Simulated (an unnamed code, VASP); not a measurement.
One calculation of BP, two programs

INCAR

```
PREC     = Accurate       # precision mode
ENCUT    = 500            # plane-wave cutoff, eV
EDIFF    = 1E-6           # SCF threshold, eV
ISMEAR   = 0              # smearing method
SIGMA    = 0.01           # smearing width, eV
LREAL    = False          # projectors in reciprocal space
LASPH    = True           # aspherical terms in the spheres
NELM     = 120            # most SCF steps
ALGO     = Normal         # electronic algorithm
ISIF     = 2              # what is computed and relaxed
LWAVE    = False          # write WAVECAR
LCHARG   = True           # write CHGCAR
GGA      = CA             # functional
LELF     = True           # ELF
LVHAR    = True         
NBANDS   = 11             # bands
GGA_COMPAT= False
```

Contents of KPOINTS:

```
regular mesh
0
Gamma
  8 8 8
```

POSCAR

```
BP
1.0
    0.0000000000      2.2453831324      2.2566100481
    2.2453831324      0.0000000000      2.2566100481
    2.2453831324      2.2453831324      0.0000000000
B P
1 1
Direct
    0.0000000000      0.0000000000      0.0000000000
    0.7500000000      0.7500000000      0.7500000000
```

Input for the unnamed code:

```yaml
crystal:
  lattice:
    - [0.0, 2.24538313239, 2.25661004805]
    - [2.24538313239, 0.0, 2.25661004805]
    - [2.24538313239, 2.24538313239, 0.0]
  atoms:
    - { symbol: B, position: [0.0, 0.0, 0.0] }
    - { symbol: P, position: [0.75, 0.75, 0.75] }
kpoints:
  mp_grid: { grid: [8, 8, 8] }
scf:
  occupations: { method: fixed }
  convergence: { dr2_threshold: 1.0e-10 }
hamiltonian:
  xc: lda
  pseudopotentials: { kind: all_electron, lapw: { basis_error: 0.0005 } }
output:
  forces: true
  stress: true
  eigenstates:
    kpoints:
      - [0.0, 0.0, 0.0]
      - [0.0, 0.416035282, 0.416035282]
      - [0.416035282, 0.0, 0.416035282]
      - [0.416035282, 0.416035282, 0.0]
      - [0.5, 0.5, 0.0]
      - [0.5, 0.0, 0.5]
      - [0.0, 0.5, 0.5]
      - [0.0, 0.5, 0.0]
      - [0.5, 0.0, 0.0]
      - [0.0, 0.0, 0.5]
      - [0.5, 0.5, 0.5]
  eigenvalues: true
```

Change from the starting cell: z stretched by +0.5 %, x and y held.

Alike in both runs: task single point; functional LDA; k mesh 8 × 8 × 8; no spin polarisation.

```csv
,VASP,unnamed code
version,VASP 6.6.1,unnamed code
potentials or method,"VASP PAW LDA potentials, release 64 (B, P), cutoff 500 eV","all-electron LAPW, scalar-relativistic"
occupations,"gaussian, width 0.01 eV",fixed
```

|  | VASP | unnamed code | unnamed code less VASP |
| --- | --- | --- | --- |
| gap on the k mesh at the Fermi level (eV) | 1.15 | 1.15 | +0.001 |
| pressure (GPa) | -1.0 | -0.9 | +0.08 |
| traceless stress, the component that is largest in VASP (GPa) | -0.91 | -0.91 | 0.000 |

LDA's correlation is that of Perdew and Zunger in VASP and of Perdew and Wang (1992) in the unnamed code. The unnamed code ran all-electron here, and VASP with PAW potentials.

Run times:

- unnamed code: 9.9 s of wall time on 1 thread of an Arm Neoverse V1, started by `dft run input.yaml --threads 1 --pin off --max-ram 3072MiB --backend cpu --events-out ev --progress --plain --runs-dir out`.

Each time is that of a single run on a shared host, so it is rough. A time includes anything else that the run computed. The unnamed code was a development build.
